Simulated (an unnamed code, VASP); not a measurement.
**TiPb3O: VASP beside the unnamed code**

```
Ti Pb O
1.0
     4.98529    0.00000    0.00000
     0.00000    4.98529    0.00000
     0.00000    0.00000    4.98529
Ti Pb O
1 3 1
Direct
  0.00000 0.00000 0.00000
  0.00000 0.50000 0.50000
  0.50000 0.50000 0.00000
  0.50000 0.00000 0.50000
  0.50000 0.50000 0.50000
```

Change from the starting cell: species swapped into the ZrBRh3 type (Pm-3m, No. 221).

Alike in both runs: task relaxation of cell and atoms; functional PBE; k mesh 8 × 8 × 8; occupations gaussian, width 0.1 eV; collinear spin.

|  | VASP | unnamed code |
| --- | --- | --- |
| version | VASP 6.6.1 | unnamed code |
| potentials or method | VASP PAW PBE potentials, release 64 (Ti_sv, Pb_d, O) | scalar-relativistic, plane waves, PAW |
| plane-wave cutoff (eV) | 600 | 420 |
| valence electrons in the cell | 60 | 60 |

```tsv
	VASP	unnamed code	unnamed code less VASP
gap on the k mesh at the Fermi level, each at its own relaxed structure (eV)	none	none	-
net moment per atom (μB)	0.00	0.25	+0.252
size of the moment on the site where the two differ most (μB)	0.00	1.23	+1.232
relaxed volume (Å³/atom)	23.60	24.02	+0.423
relaxed length of the cell vector where the two differ most in proportion (Å)	4.905	4.934	+0.0291
```

The net moments are unlike, so the other rows may belong to different states. Site moments also hang on the region over which each program counts them. A gap of «none» marks a metal or a gap that the smearing closes.

Neither program's run includes spin-orbit coupling.

How long it took:

|  | VASP | unnamed code |
| --- | --- | --- |
| wall time | not given | 90 s |
| run on | 2 cores (one MPI rank each) | 1 thread |
| processor | Intel Xeon 6975P-C (Granite Rapids) | Intel Xeon Platinum 8488C (Sapphire Rapids) |
| launch command | `mpirun -np 2 vasp_std > vasp.out` | `dft run input.yaml --threads 1 --pin off --max-ram 2560MiB --backend cpu --events-out ev --progress --plain --runs-dir out` |

Each time is that of a single run on a host shared with other jobs, which can slow it. The unnamed code's time covers its whole relaxation, of 4 steps. The unnamed code was a development build.
